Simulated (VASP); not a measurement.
# Cr (P6_3/mmc) in VASP: further runs

The runs below take Cr through single point, with LDA.

Program: VASP 6.6.1. These are calculated values, not measurements. Logs are shortened: lines on timing, memory, paths and dates and some standing lists are left out, and cuts for length are marked.

## (1) The cell of the first run

It takes space group P6_3/mmc (No. 194, hexagonal). Conventional cell: a = 2.433 Å, b = 2.433 Å, c = 3.953 Å, α = 90.00°, β = 90.00°, γ = 120.00°. Cr (site symmetry -6m2) has 12 Cr at 2.42 to 2.43 Å within 3.2 Å.

This isn't the form of Cr at room conditions, which is bcc.

## (2) Single point, LDA (10.13 Å³/atom)

The input, INCAR:

```
ALGO = Normal
EDIFF = 1E-6
ENCUT = 520
ISIF = 2
ISMEAR = -1
LASPH = True
LCHARG = False
LREAL = False
LWAVE = False
NBANDS = 19
NELM = 100
PREC = Accurate
SIGMA = 0.03
```

The input, KPOINTS:

```
k-points
0
Gamma
  12 12 7
```

The input, POSCAR:

```
Cr
1.0
    2.4325064964      0.0000000000      0.0000000000
   -1.2162532482      2.1066124208      0.0000000000
    0.0000000000      0.0000000000      3.9525989865
Cr
2
Direct
    0.3333333333      0.6666666667      0.2500000000
    0.6666666667      0.3333333333      0.7500000000
```

Potentials or basis: VASP PAW LDA potentials, release 64 (Cr_pv).

Launch:

```
$ cat potpaw_LDA.64/Cr_pv/POTCAR > POTCAR
$ mpirun -np 1 vasp_std > vasp.out
```

OUTCAR:

```text
EDIFF = 1E-6
   ENCUT = 520
   ISIF = 2
   ISMEAR = -1
   LASPH = True
   LREAL = False
   NELM = 100
   PREC = Accurate

 ion  position               nearest neighbor table
   1  0.333  0.667  0.250-   2 2.42   2 2.42   2 2.42   2 2.42   2 2.42   2 2.42
   2  0.667  0.333  0.750-   1 2.42   1 2.42   1 2.42   1 2.42   1 2.42   1 2.42

  LATTYP: Found a hexagonal cell.
 ALAT       =     2.4325064964
 C/A-ratio  =     1.6249078851

  Lattice vectors:

 A1 = (   2.4325064964,   0.0000000000,   0.0000000000)
 A2 = (  -1.2162532482,   2.1066124208,   0.0000000000)
 A3 = (   0.0000000000,   0.0000000000,   3.9525989865)

Analysis of symmetry for initial positions (statically):
=====================================================================
 Subroutine PRICEL returns:
 Original cell was already a primitive cell.

 Routine SETGRP: Setting up the symmetry group for a
 hexagonal supercell.

 Subroutine GETGRP returns: Found 24 space group operations
 (whereof 12 operations were pure point group operations)
 out of a pool of 24 trial point group operations.

The static configuration has the point symmetry D_3d.
 The point group associated with its full space group is D_6h.

Analysis of symmetry for dynamics (positions and initial velocities):
=====================================================================
 Subroutine PRICEL returns:
 Original cell was already a primitive cell.

 Routine SETGRP: Setting up the symmetry group for a
 hexagonal supercell.

 Subroutine GETGRP returns: Found 24 space group operations
 (whereof 12 operations were pure point group operations)
 out of a pool of 24 trial point group operations.

The dynamic configuration has the point symmetry D_3d.
 The point group associated with its full space group is D_6h.

 Subroutine INISYM returns: Found 24 space group operations
 (whereof 12 operations are pure point group operations),
 and found     1 'primitive' translations

----------------------------------------------------------------------------------------

                                     Primitive cell

  volume of cell :      20.2545

  direct lattice vectors                    reciprocal lattice vectors
     2.432506496  0.000000000  0.000000000     0.411098594  0.237347884  0.000000000
    -1.216253248  2.106612421  0.000000000     0.000000000  0.474695768  0.000000000
     0.000000000  0.000000000  3.952598986     0.000000000  0.000000000  0.252998091

  length of vectors
     2.432506496  2.432506496  3.952598986     0.474695768  0.474695768  0.252998091

  position of ions in fractional coordinates (direct lattice)
     0.333333333  0.666666667  0.250000000
     0.666666667  0.333333333  0.750000000

  ion indices of the primitive-cell ions
   primitive index   ion index
                 1           1
                 2           2

----------------------------------------------------------------------------------------

 KPOINTS: k-points

Automatic generation of k-mesh.
 Grid dimensions read from file:
 generate k-points for:   12   12    7

 Generating k-lattice:

  Cartesian coordinates                     Fractional coordinates (reciprocal lattice)
     0.034258216  0.019778990  0.000000000     0.083333333 -0.000000000  0.000000000
     0.000000000  0.039557981  0.000000000     0.000000000  0.083333333  0.000000000
     0.000000000  0.000000000  0.036142584     0.000000000  0.000000000  0.142857143

  Length of vectors
     0.039557981  0.039557981  0.036142584

  Shift w.r.t. Gamma in fractional coordinates (k-lattice)
     0.000000000  0.000000000  0.000000000

 Subroutine IBZKPT returns following result:
 ===========================================

 Found     76 irreducible k-points:

 Following reciprocal coordinates:
            Coordinates               Weight
  0.000000  0.000000  0.000000      1.000000
  0.083333 -0.000000  0.000000      6.000000
  0.166667  0.000000  0.000000      6.000000
  0.250000 -0.000000  0.000000      6.000000
  0.333333  0.000000  0.000000      6.000000
  0.416667  0.000000  0.000000      6.000000
[... 16 lines left out ...]
  0.250000 -0.000000  0.142857     12.000000
  0.333333  0.000000  0.142857     12.000000
 [... further k-points ...]
   k-points           NKPTS =     76   k-points in BZ     NKDIM =     76   number of bands    NBANDS=     19
   number of dos      NEDOS =    301   number of ions     NIONS =      2
   total plane-waves  NPLWV =   9720
   dimension x,y,z NGX =    18 NGY =   18 NGZ =   30
   dimension x,y,z NGXF=    36 NGYF=   36 NGZF=   60
   ions per type =               2
   NGX,Y,Z   is equivalent  to a cutoff of  12.30, 12.30, 12.62 a.u.
   NGXF,Y,Z  is equivalent  to a cutoff of  24.60, 24.60, 25.24 a.u.
 SYSTEM =  unknown system
   PREC   = accura    normal or accurate (medium, high low for compatibility)
   ISTART =      0    job   : 0-new  1-cont  2-samecut
   ICHARG =      2    charge: 1-file 2-atom 10-const
   ISPIN  =      1    spin polarized calculation?
   LNONCOLLINEAR =      F non collinear calculations
   LSORBIT =      F    spin-orbit coupling
   LASPH  =      T    aspherical Exc in radial PAW
   ENCUT  =  520.0 eV  38.22 Ry    6.18 a.u.   4.52  4.52  7.35*2*pi/ulx,y,z
   NELM   =    100;   NELMIN=  2; NELMDL= -5     # of ELM steps
   EDIFF  = 0.1E-05   stopping-criterion for ELM
   LREAL  =      F    real-space projection
   EDIFFG = 0.1E-04   stopping-criterion for IOM
   NSW    =      0    number of steps for IOM
   IBRION =     -1    ionic relax: 0-MD 1-quasi-New 2-CG
   NFREE  =      0    steps in history (QN), initial steepest desc. (CG)
   ISIF   =      2    stress and relaxation
   ISYM   =      2    0-nonsym 1-usesym 2-fastsym
   POTIM  = 0.5000    time-step for ionic-motion
   TEBEG  =    0.0;   TEEND  =   0.0 temperature during run
   PSTRESS=    0.0 pullay stress
   NELECT =      24.0000    total number of electrons
   NUPDOWN=      -1.0000    fix difference up-down
   EMIN   =  10.00;   EMAX   =-10.00  energy-range for DOS
   EFERMI =   0.00;   METHOD = LEGACY
   ISMEAR =    -1;   SIGMA  =   0.03  broadening in eV -4-tet -1-fermi 0-gaus
   EFERMI_NEDOS =   21; number of points for ismear=-14 and -15
   IALGO  =     38    algorithm
   IMIX   =      4    mixing-type and parameters
     AMIX     =   0.40;   BMIX     =  1.00
     AMIX_MAG =   1.60;   BMIX_MAG =  1.00
  volume/ion in A,a.u.               =      10.13        68.34
  Fermi-wavevector in a.u.,A,eV,Ry     =   1.732360  3.273685 40.832045  3.001071
  Thomas-Fermi vector in A             =   2.806551
   LORBIT       =      0    0 simple, 1 ext, 2 COOP (PROOUT), +10 PAW based schemes
   GGA     = CA    functional components
   LHFCALC =     F    Hartree Fock is set to
   AEXX    =    0.0000 exact exchange contribution
   IVDW    =     0    specifies the selected vdW correction
   LEPSILON=     F    determine dielectric tensor
   LRPA    =     F    only Hartree local field effects (RPA)
 non-spin polarized calculation
  energy-cutoff  :      520.00
  volume of cell :       20.25
 maximum number of plane-waves:       565
   NGX =  9   NGY =  9   NGZ = 15

 number of electron      24.0000022 magnetization

 Free energy of the ion-electron system (eV)
  ---------------------------------------------------
  ext. energy  EPLUGINS =         0.00000000
  ---------------------------------------------------
  free energy    TOTEN  =       -20.14862290 eV

  energy without entropy =      -20.13875479  energy(sigma->0) =      -20.14368884

 E-fermi :  12.5598     XC(G=0): -14.7669

 val. band max:       12.5378273390   @ k =   0.2500   0.1667   0.2857
 cond. band min:      12.5708693882   @ k =   0.1667   0.1667   0.2857
 fundamental gap:      0.0330420492
 Fermi energy:        12.5598321411

 k-point     1 :       0.0000    0.0000    0.0000
  band No.  band energies     occupation
      1     -30.5316      2.00000
      2     -29.2939      2.00000
      3     -29.2939      2.00000
      4     -29.1110      2.00000
      5     -29.1110      2.00000
      6     -29.0795      2.00000
[... 11 lines left out ...]
     18      15.3223      0.00000
     19      18.5483      0.00000

 k-point     2 :       0.0833   -0.0000    0.0000
  band No.  band energies     occupation
      1     -30.4988      2.00000
      2     -29.3680      2.00000
      3     -29.3171      2.00000
      4     -29.1877      2.00000
      5     -29.1211      2.00000
      6     -29.0909      2.00000
[... 11 lines left out ...]
     18      16.6110      0.00000
     19      18.5493      0.00000

 k-point     3 :       0.1667    0.0000    0.0000
  band No.  band energies     occupation
      1     -30.4050      2.00000
      2     -29.5712      2.00000
      3     -29.3914      2.00000
      4     -29.3783      2.00000
      5     -29.1504      2.00000
      6     -29.1261      2.00000
[... 11 lines left out ...]
     18      18.5296      0.00000
     19      18.5487      0.00000

 k-point     4 :       0.2500   -0.0000    0.0000
  band No.  band energies     occupation
      1     -30.2643      2.00000
      2     -29.8501      2.00000
      3     -29.6571      2.00000
      4     -29.4581      2.00000
      5     -29.1933      2.00000
      6     -29.1863      2.00000
[... 11 lines left out ...]
     18      18.5482      0.00000
     19      18.5493      0.00000

 k-point     5 :       0.3333    0.0000    0.0000
  band No.  band energies     occupation
      1     -30.1284      2.00000
      2     -30.0994      2.00000
      3     -29.9110      2.00000
      4     -29.5350      2.00000
      5     -29.2702      2.00000
      6     -29.2382      2.00000
[... 11 lines left out ...]
     18      18.5482      0.00000
     19      18.5493      0.00000
[... 334 lines left out ...]
      2     -29.3572      2.00000
      3     -29.3075      2.00000
      4     -29.2328      2.00000
      5     -29.1309      2.00000
      6     -29.1281      2.00000
[... 11 lines left out ...]
     18      16.2688      0.00000
     19      18.5492      0.00000

 k-point    22 :       0.1667    0.0000    0.1429
  band No.  band energies     occupation
      1     -30.3545      2.00000
      2     -29.5545      2.00000
      3     -29.4336      2.00000
      4     -29.3672      2.00000
      5     -29.1618      2.00000
      6     -29.1561      2.00000
[... 11 lines left out ...]
     18      17.8522      0.00000
     19      18.5494      0.00000

 k-point    23 :       0.2500   -0.0000    0.1429
  band No.  band energies     occupation
      1     -30.2494      2.00000
      2     -29.8136      2.00000
      3     -29.6914      2.00000
      4     -29.4452      2.00000
      5     -29.2066      2.00000
      6     -29.2052      2.00000
[... 11 lines left out ...]
     18      18.5475      0.00000
     19      18.5494      0.00000

 k-point    24 :       0.3333    0.0000    0.1429
  band No.  band energies     occupation
      1     -30.2354      2.00000
      2     -30.0020      2.00000
      3     -29.8958      2.00000
      4     -29.5205      2.00000
      5     -29.2748      2.00000
      6     -29.2532      2.00000
[... 11 lines left out ...]
     18      18.5481      0.00000
     19      18.5493      0.00000

 [... further k-points ...]
[... 5 lines left out ...]
  --------------------------------------------------------------------------------------
  -------------------------------------------------------------------------------------
  Total        3.5061036      3.5061036      4.8257783      0.0000000      0.0000000      0.0000000
  in kB      277.3408983    277.3408983    381.7302212      0.0000000      0.0000000      0.0000000
  external PRESSURE =     312.1373393 kB  Pullay stress =       0.0000000 kB

 VOLUME and BASIS-vectors are now :
 -----------------------------------------------------------------------------
  energy-cutoff  :      520.00
  volume of cell :       20.25
      direct lattice vectors                 reciprocal lattice vectors
     2.432506496  0.000000000  0.000000000     0.411098594  0.237347884  0.000000000
    -1.216253248  2.106612421  0.000000000     0.000000000  0.474695768  0.000000000
     0.000000000  0.000000000  3.952598986     0.000000000  0.000000000  0.252998091

 POSITION                                       TOTAL-FORCE (eV/Angst)
 -----------------------------------------------------------------------------------
     -0.00000      1.40441      0.98815         0.000000     -0.000000      0.000000
      1.21625      0.70220      2.96445        -0.000000      0.000000      0.000000
 -----------------------------------------------------------------------------------
    total drift:                               -0.000000      0.000000     -0.000000

  FREE ENERGIE OF THE ION-ELECTRON SYSTEM (eV)
  ---------------------------------------------------
  free  energy   TOTEN  =       -20.1486228977 eV

  energy  without entropy=      -20.1387547876  energy(sigma->0) =      -20.14368884
```

Run time: 11 s. Hardware: 1 thread of Intel Xeon 6975P-C (Granite Rapids), shared host; peak memory 0.13 GiB.

What came out:

```
Free energy            : -20.1486 eV
Pressure               : 31.2 GPa
Band gap on the k mesh : zero (bands 12 and 13 overlap by 1.67 eV)
```

Caveat: the cell stands under pressure; the run has no spin polarisation. Spin polarisation is off, so any magnetic state and its effect on volume and gap are missing.

## (3) Single point, LDA (11.25 Å³/atom)

This run uses another cell than the first one, of 11.25 Å³/atom.

The input, INCAR:

```
SYSTEM = Cr
PREC = Accurate
ENCUT = 520
EDIFF = 1E-6
ISMEAR = -1
SIGMA = 0.03
LREAL = .False.
LASPH = .True.
NELM = 100
ALGO = Normal
ISIF = 2
LWAVE = .False.
LCHARG = .False.
NBANDS = 19
```

The input, KPOINTS:

```
Automatic mesh
0
Gamma
  12 12 7
  0 0 0
```

The input, POSCAR:

```
Cr
1.0
    2.5194544189      0.0000000000      0.0000000000
   -1.2597272094      2.1819115305      0.0000000000
    0.0000000000      0.0000000000      4.0938813512
Cr
2
Direct
    0.3333333333      0.6666666667      0.2500000000
    0.6666666667      0.3333333333      0.7500000000
```

Potentials or basis: VASP PAW LDA potentials, release 64 (Cr_pv).

Launch:

```
$ cat potpaw_LDA.64/Cr_pv/POTCAR > POTCAR
$ mpirun -np 1 vasp_std > vasp.out
```

It took 12 s on 1 thread of Intel Xeon 6975P-C (Granite Rapids), shared host; peak memory 0.14 GiB.

Results (log left out):

| Property | Result |
| --- | --- |
| Free energy | -20.3266 eV |
| Pressure | -3.1 GPa |
| Band gap on the k mesh | zero (bands 12 and 13 overlap by 1.35 eV) |

Stress tensor (GPa, compression positive):
```
-6.49  0.00  0.00
 0.00 -6.49  0.00
 0.00  0.00  3.55
```

Levels at points of the mesh, in eV from the Fermi level:
```tsv
k point	band 10	band 11	band 12	band 13	band 14	band 15
(0.00, 0.00, 0.00)	-0.47	-0.47	0.06	0.06	0.68	0.68
(0.50, 0.00, 0.00)	-0.88	-0.67	-0.47	0.12	2.67	2.82
```

Caveat: the cell stands under tension; the run has no spin polarisation. Spin polarisation is off, so any magnetic state and its effect on volume and gap are missing.

## (4) Single point, LDA (11.96 Å³/atom)

This run uses another cell than the first one, of 11.96 Å³/atom.

The input, INCAR:

```
PREC = Accurate ; ENCUT = 520
EDIFF = 1E-6 ; ISMEAR = -1
SIGMA = 0.03 ; LREAL = F
LASPH = T ; NELM = 60
ALGO = Normal ; ISIF = 2
LWAVE = F ; LCHARG = F
GGA = CA ; NBANDS = 19
```

The input, KPOINTS:

```
regular mesh
0
Gamma
  12 12 7
```

The input, POSCAR:

```
Cr
1.0
    2.5708859957      0.0000000000      0.0000000000
   -1.2854429979      2.2264525826      0.0000000000
    0.0000000000      0.0000000000      4.1774529260
Cr
2
Direct
    0.3333333333      0.6666666667      0.2500000000
    0.6666666667      0.3333333333      0.7500000000
```

Launch:

```
$ cat potpaw_LDA.64/Cr_pv/POTCAR > POTCAR
$ mpirun -np 1 vasp_std > vasp.out
```

Run time: 11 s. Hardware: 1 thread of Intel Xeon 6975P-C (Granite Rapids), shared host; peak memory 0.14 GiB.

It converged, with:

```
Free energy            : -20.2354 eV
Pressure               : -17.1 GPa
Band gap on the k mesh : zero (bands 12 and 13 overlap by 1.21 eV)
```

Stress tensor (GPa, compression positive):
```
-20.29   0.00   0.00
  0.00 -20.29   0.00
  0.00   0.00 -10.62
```

Levels at points of the mesh, in eV from the Fermi level:
| k point | band 9 | band 10 | band 11 | band 12 | band 13 | band 14 | band 15 | band 16 |
| --- | --- | --- | --- | --- | --- | --- | --- | --- |
| (0.00, 0.00, 0.00) | -0.43 | -0.42 | -0.42 | 0.07 | 0.07 | 0.64 | 0.64 | 0.92 |
| (0.50, 0.00, 0.00) | -3.20 | -0.90 | -0.60 | -0.43 | 0.11 | 2.45 | 2.59 | 2.67 |

Caveat: the cell stands under tension; the run has no spin polarisation. Spin polarisation is off, so any magnetic state and its effect on volume and gap are missing.

(Part 1 of 2 ends here.)
